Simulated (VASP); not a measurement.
**Re: single point with PBE**

Crystal: Re.

```xyz
2
Lattice="2.7608 0.0000 0.0000 -1.3804 2.3909 0.0000 0.0000 0.0000 4.4582" Properties=species:S:1:pos:R:3 pbc="T T T"
Re    0.0000    1.5939    1.1145
Re    1.3804    0.7970    3.3436
```

```json
{
 "Program": "VASP 6.6.1",
 "Task": "single point",
 "Functional": "PBE",
 "Potentials or basis": "VASP PAW PBE potentials, release 64 (Re)",
 "Cutoff": "600 eV",
 "k mesh": "6 × 6 × 4",
 "Occupations": "gaussian, width 0.1 eV",
 "Spin": "no spin polarisation"
}
```

| Item | Value |
| --- | --- |
| Pressure | 6.1 GPa |
| Band gap on the k mesh | zero (bands 7 and 8 overlap by 2.80 eV) |

Stress tensor (GPa, compression positive):
```
5.64 0.00 0.00
0.00 5.64 0.00
0.00 0.00 7.15
```

Levels at points of the mesh, in eV from the Fermi level:
| k point | band 4 | band 5 | band 6 | band 7 | band 8 | band 9 | band 10 | band 11 |
| --- | --- | --- | --- | --- | --- | --- | --- | --- |
| (0.00, 0.00, 0.00) | -1.54 | -1.54 | -0.71 | -0.71 | 0.22 | 0.22 | 0.65 | 3.39 |
| (0.50, 0.00, 0.00) | -1.91 | -1.70 | -1.34 | -0.57 | 4.00 | 4.40 | 4.53 | 6.09 |
| (0.00, 0.00, 0.50) | -2.35 | -1.67 | -1.67 | -1.67 | -1.67 | 2.58 | 2.58 | 2.58 |
| (0.50, 0.00, 0.50) | -4.06 | 0.42 | 0.42 | 0.96 | 0.96 | 4.31 | 4.31 | 4.81 |

It took 11 s on 1 thread of Intel(R) Xeon(R) Processor (Emerald Rapids), on a shared host, peak memory 0.15 GiB.

Caveat: the k points lie up to 0.44 Å⁻¹ apart, too coarse for converged energies and pressures of a metal; spin-orbit coupling is left out, which moves the levels of the heavy elements.
